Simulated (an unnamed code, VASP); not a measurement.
# Ti in VASP and in the unnamed code

Contents of INCAR:

```
PREC = Accurate
ENCUT = 520
EDIFF = 1E-6
ISMEAR = -1
SIGMA = 0.05
LREAL = F
LASPH = T
NELM = 150
ALGO = Normal
ISIF = 2
LWAVE = F
LCHARG = F
ISPIN = 2
MAGMOM = 1
LORBIT = 11
LMAXMIX = 4
GGA = PE
NBANDS = 16
```

KPOINTS

```
Automatic mesh
0
Gamma
  22 22 22
```

The input POSCAR:

```
Ti
1.0
    0.0000000000      2.0558825557      2.0558825557
    2.0558825557      0.0000000000      2.0558825557
    2.0558825557      2.0558825557      0.0000000000
Ti
1
Direct
    0.0000000000      0.0000000000      0.0000000000
```

Input for the unnamed code:

```yaml
crystal:
  lattice:
    - [0.0, 2.0558825559, 2.0558825559]
    - [2.0558825559, 0.0, 2.0558825559]
    - [2.0558825559, 2.0558825559, 0.0]
  atoms:
    - { symbol: Ti, position: [0.0, 0.0, 0.0], spin: 1.0 }
hamiltonian:
  xc: pbe
  pseudopotentials:
    kind: paw
    paw:
      Ti: "pseudopotentials/Ti.paw"
basis:
  ecutwfc: 420
  fft_grid_basis: typed
kpoints:
  mp_grid: { grid: [22, 22, 22], shift: [0, 0, 0] }
magnetization:
  spin_polarized: true
scf:
  occupations: { method: fermi_dirac, width: 0.05 }
```

Alike in both runs: task single point; functional PBE; k mesh 22 × 22 × 22; occupations fermi-dirac, width 0.05 eV; collinear spin.

|  | VASP | unnamed code |
| --- | --- | --- |
| version | VASP 6.6.1 | unnamed code |
| potentials or method | VASP PAW PBE potentials, release 64 (Ti_sv) | plane waves (420 eV) with PAW, scalar-relativistic |
| plane-wave cutoff (eV) | 520 | 420 |
| valence electrons in the cell | 12 | 12 |

|  | VASP | unnamed code | unnamed code less VASP |
| --- | --- | --- | --- |
| net moment per atom (μB) | 0.00 | 0.00 | 0.000 |

The functional is the same, so the differences come from potentials, cutoffs and numerics. The unnamed code's warnings: seeded moment not kept.

How long it took:

- unnamed code: 4 s of wall time on 2 threads of an Arm Neoverse V2, started by `dft run input.yaml --threads 2 --pin off --max-ram 6144MiB --backend cpu --events-out ev --progress --plain --runs-dir out`.

Each time is that of a single run on a shared host, so it is rough. A run may also have computed things that aren't shown. The unnamed code was a development build. These times show the scale of the cost.
